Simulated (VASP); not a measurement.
**VH: single point with PBEsol**

The system is VH.

```xyz
4
Lattice="2.7356 0.0000 0.0000 -1.3678 2.3691 0.0000 0.0000 0.0000 4.9360" Properties=species:S:1:pos:R:3 pbc="T T T"
V     0.0000    0.0000    0.0000
V     0.0000    0.0000    2.4680
H     1.3678    0.7897    3.7020
H     0.0000    1.5794    1.2340
```

```yaml
Program: VASP 6.6.1
Task: single point
Functional: PBEsol
Potentials_or_basis: VASP PAW PBE potentials, release 64 (V_sv, H)
Cutoff: 500 eV
k_mesh: 11 × 11 × 5
Occupations: fermi-dirac, width 0.15 eV
Spin: collinear spin, ferromagnetic start
Starting_moments: "[1.8, 1.8, 0.0, 0.0] μB"
```

```json
{"Pressure": "-6.2 GPa", "Band gap on the k mesh": "zero (filled and empty bands overlap)", "Net moment": "0.00 μB per cell", "Valence electrons inside the program's atomic spheres": "V 11.71; H 0.55"}
```

Stress tensor (GPa, compression positive):
```
-5.54  0.00  0.00
 0.00 -5.54  0.00
 0.00  0.00 -7.55
```

Levels at points of the mesh, in eV from the Fermi level:
Spin up:
| k point | band 11 | band 12 | band 13 | band 14 | band 15 | band 16 | band 17 | band 18 |
| --- | --- | --- | --- | --- | --- | --- | --- | --- |
| (0.00, 0.00, 0.00) | -3.37 | -2.55 | -0.41 | -0.41 | 0.33 | 0.33 | 0.47 | 0.47 |
Spin down:
| k point | band 10 | band 11 | band 12 | band 13 | band 14 | band 15 | band 16 | band 17 | band 18 | band 19 |
| --- | --- | --- | --- | --- | --- | --- | --- | --- | --- | --- |
| (0.00, 0.00, 0.00) | -6.28 | -3.37 | -2.55 | -0.41 | -0.41 | 0.33 | 0.33 | 0.47 | 0.47 | 2.61 |

Wall time 75 s on 1 thread of Intel Xeon 8481C, on a shared host, peak memory 0.18 GiB.

Caveat: the cell stands under tension; the moments typed at the start vanished in this run; the PAW data sets were made with another functional, which shifts forces and pressure a little.
